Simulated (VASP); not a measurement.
Write the native input for VASP 6.6.1 that does the following.

| Item | Value |
| --- | --- |
| Task | single point |
| Functional | revPBE |
| Potentials or basis | VASP PAW PBE potentials, release 64 (Ni) |
| Cutoff | 520 eV |
| k mesh | 25 × 25 × 25 |
| Occupations | fermi-dirac, width 0.1 eV |
| Spin | no spin polarisation |
| Dipole correction | no |
| Further INCAR settings | ALGO = Normal; EDIFF = 1e-06; NBANDS = 11 |

The structure of Ni lies in POSCAR:

```
Ni
1.0
    0.0000000000      1.8373302588      1.8373302588
    1.8373302588      0.0000000000      1.8373302588
    1.8373302588      1.8373302588      0.0000000000
Ni
1
Direct
    0.0000000000      0.0000000000      0.0000000000
```

This cell differs from its parent crystal: volume scaled by 1.12.

The input as run:

INCAR

```
PREC     = Accurate       # precision mode
ENCUT    = 520            # plane-wave cutoff, eV
EDIFF    = 1E-6           # SCF threshold, eV
ISMEAR   = -1             # smearing method
SIGMA    = 0.1            # smearing width, eV
LREAL    = F              # projectors in reciprocal space
LASPH    = T              # aspherical terms in the spheres
NELM     = 80             # most SCF steps
ALGO     = Normal         # electronic algorithm
ISIF     = 2              # what is computed and relaxed
LWAVE    = F              # write WAVECAR
LCHARG   = T              # write CHGCAR
GGA      = RE             # functional
LELF     = T              # ELF
LVHAR    = T            
NBANDS   = 11             # bands
```

KPOINTS

```
regular mesh
0
Gamma
  25 25 25
```

Potentials or basis: VASP PAW PBE potentials, release 64 (Ni).

Command:

```bash
$ cat potpaw_PBE.64/Ni/POTCAR > POTCAR
$ mpirun -np 1 vasp_std > vasp.out
```

Results of the run:

```yaml
Pressure: -15.5 GPa
Band_gap_on_the_k_mesh: zero (band 5 reaches 7.68 eV, above the bottom of band 6 at 6.90 eV)
```

Caveat: the PAW data sets were made with another functional, which shifts forces and pressure a little; the run has no spin polarisation.

Run time: 36 s on 1 thread of Intel(R) Xeon(R) Platinum 8375C CPU @ 2.90GHz (Ice Lake), on a shared host, peak memory 0.17 GiB.
